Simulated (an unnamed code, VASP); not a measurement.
## SiW3: VASP beside the unnamed code

POSCAR

```
SiW3
1.0
   -2.6061750000      2.6061750000      2.6061750000
    2.6061750000     -2.6061750000      2.6061750000
    2.6061750000      2.6061750000     -2.6061750000
Si W
1 3
Direct
    0.0000000000      0.0000000000      0.0000000000
    0.5000000000      0.5000000000      0.0000000000
    0.5000000000      0.0000000000      0.5000000000
    0.0000000000      0.5000000000      0.5000000000
```

INCAR.step1

```
SYSTEM = SiW3
PREC = Accurate
ENCUT = 550
ISMEAR = -1
SIGMA = 0.1
LREAL = .False.
LASPH = .True.
NELM = 120
NBANDS = 31
GGA = PE
ALGO = Normal
EDIFF = 1E-5
LWAVE = .True.
LCHARG = .False.
GGA_COMPAT = .False.
```

Contents of INCAR.step2:

```
SYSTEM = SiW3
PREC = Accurate
ENCUT = 550
EDIFF = 1E-6
ISMEAR = -1
SIGMA = 0.1
LREAL = .False.
LASPH = .True.
NELM = 120
ALGO = Normal
ISIF = 2
LWAVE = .False.
LCHARG = .True.
METAGGA = R2SCAN
LMIXTAU = .True.
LELF = .True.
LVHAR = .True.
NBANDS = 31
ISTART = 1
GGA_COMPAT = .False.
```

Contents of KPOINTS:

```
Automatic mesh
0
Gamma
  7 7 7
  0 0 0
```

Input for the unnamed code:

```yaml
crystal:
  lattice:
    bravais: bcc
    a: 5.21235
  space_group: 229
  atoms:
    - { symbol: Si, position: [0.0, 0.0, 0.0] }
    - { symbol: W, position: [0.0, 0.0, 0.5] }
  reduce_to_primitive: true
basis:
  ecutwfc: 510.0
kpoints:
  mp_grid:
    grid: [7, 7, 7]
hamiltonian:
  xc: r2scan
  pseudopotentials:
    kind: paw
scf:
  occupations:
    method: fermi_dirac
output:
  stress: true
```

Alike in both runs: task single point; functional r2SCAN; k mesh 7 × 7 × 7; no spin polarisation.

|  | VASP | unnamed code |
| --- | --- | --- |
| version | VASP 6.6.1 | unnamed code |
| potentials or method | VASP PAW PBE potentials, release 64 (Si, W_sv), cutoff 550 eV | plane waves, PAW |
| occupations | fermi-dirac, width 0.1 eV | fermi-dirac |
| valence electrons in the cell | 46 | 46 |

```tsv
	VASP	unnamed code	unnamed code less VASP
pressure (GPa)	-3.1	-3.7	-0.69
```

VASP's potentials were made for PBE, not for r2SCAN.

Neither program's run includes spin-orbit coupling.
